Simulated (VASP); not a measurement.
Input of a VASP 6.6.1 run:

File POSCAR:

```
HfH3
1.0
   -1.5362500000      1.4918500000      3.0323100000
    1.5263500000     -1.4972300000      3.0300400000
    1.5469200000      1.5078900000     -3.0350200000
Hf H
1 3
Direct
    0.0230400000      0.0166500000      0.0139900000
    0.8191000000      0.2168100000      0.5353800000
    0.3112249412      0.7143996690      0.5817464861
    0.5008700000      0.4713600000      0.9859600000
```

The input INCAR.step1:

```
SYSTEM = HfH3
ALGO     = Normal         ! electronic algorithm
EDIFF    = 1E-4           ! SCF threshold, eV
ENCUT    = 520            ! plane-wave cutoff, eV
GGA      = PE             ! functional
ISMEAR   = 1              ! smearing method
LASPH    = .True.         ! aspherical terms in the spheres
LCHARG   = .False.        ! write CHGCAR
LREAL    = .False.        ! projectors in reciprocal space
LWAVE    = .True.         ! write WAVECAR
NBANDS   = 14             ! bands
NELM     = 60             ! most SCF steps
PREC     = Accurate       ! precision mode
SIGMA    = 0.1            ! smearing width, eV
```

File INCAR.step2:

```
SYSTEM = HfH3
ALGO     = Normal         ! electronic algorithm
EDIFF    = 1E-7           ! SCF threshold, eV
ENCUT    = 520            ! plane-wave cutoff, eV
ISIF     = 2              ! what is computed and relaxed
ISMEAR   = 1              ! smearing method
ISTART   = 1            
LASPH    = .True.         ! aspherical terms in the spheres
LCHARG   = .True.         ! write CHGCAR
LELF     = .True.         ! ELF
LMIXTAU  = .True.       
LREAL    = .False.        ! projectors in reciprocal space
LVHAR    = .True.       
LWAVE    = .False.        ! write WAVECAR
METAGGA  = R2SCAN         ! meta-GGA
NBANDS   = 14             ! bands
NELM     = 60             ! most SCF steps
PREC     = Accurate       ! precision mode
SIGMA    = 0.1            ! smearing width, eV
```

File KPOINTS:

```
k-points
0
Gamma
  6 6 7
  0 0 0
```

Potentials or basis: VASP PAW PBE potentials, release 64 (Hf_pv, H).

Run with:

```bash
$ cat potpaw_PBE.64/Hf_pv/POTCAR potpaw_PBE.64/H/POTCAR > POTCAR
$ cp INCAR.step1 INCAR
$ mpirun -np 1 vasp_std > vasp.out
$ cp INCAR.step2 INCAR
$ mpirun -np 1 vasp_std > vasp.out
```

Q: Estimate the band gap on the k mesh.

A: Zero (an odd number of electrons rules out a gap without spin polarisation).

Q: Estimate the largest force.

A: 1.336 eV/Å.

Stress tensor (GPa, compression positive):
```
-1.06 -0.11  2.23
-0.11  7.64 -2.25
 2.23 -2.25  0.84
```

Caveat: the PAW data sets were made with another functional, which shifts forces and pressure a little; spin-orbit coupling is left out, which moves the levels of the heavy elements.

Time and hardware: the r2SCAN single point behind this (4 atoms in its input) took 2 min of wall time on one MPI rank of Intel Xeon 6975P-C (Granite Rapids). The host was shared with other jobs, which can slow a run.
